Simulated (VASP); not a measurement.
Write the native input for VASP 6.6.1 that does the following.

| Quantity | Value |
| --- | --- |
| Task | single point |
| Functional | PBE |
| Potentials or basis | VASP PAW PBE potentials, release 64 (Rh_pv) |
| Cutoff | 520 eV |
| k mesh | 16 × 16 × 16 |
| Occupations | fermi-dirac, width 0.05 eV |
| Spin | no spin polarisation |
| Dipole correction | no |
| Further INCAR settings | ALGO = Normal; EDIFF = 1e-06; NBANDS = 14 |

The structure of Rh lies in POSCAR:

```
Rh
1.0
    0.0000000000      1.9279725712      1.9279725712
    1.9279725712      0.0000000000      1.9279725712
    1.9279725712      1.9279725712      0.0000000000
Rh
1
Direct
    0.0000000000      0.0000000000      0.0000000000
```

This cell differs from its parent crystal: volume scaled by 1.02.

One way to write it, as run:

INCAR

```
SYSTEM = Rh
PREC = Accurate
ENCUT = 520
EDIFF = 1E-6
ISMEAR = -1
SIGMA = 0.05
LREAL = .FALSE.
LASPH = .TRUE.
NELM = 60
ALGO = Normal
ISIF = 2
LWAVE = .FALSE.
LCHARG = .TRUE.
GGA = PE
LELF = .TRUE.
LVHAR = .TRUE.
NBANDS = 14
```

KPOINTS

```
regular mesh
0
G
  16 16 16
  0 0 0
```

Potentials or basis: VASP PAW PBE potentials, release 64 (Rh_pv).

Command:

```sh
$ cat potpaw_PBE.64/Rh_pv/POTCAR > POTCAR
$ mpirun -np 1 vasp_std > vasp.out
```

Results of the run:

- Pressure: -4.8 GPa

Run time: 16 s on 1 thread of Intel(R) Xeon(R) Platinum 8259CL CPU @ 2.50GHz (Skylake/Cascade Lake) (shared host), peak memory 0.14 GiB.
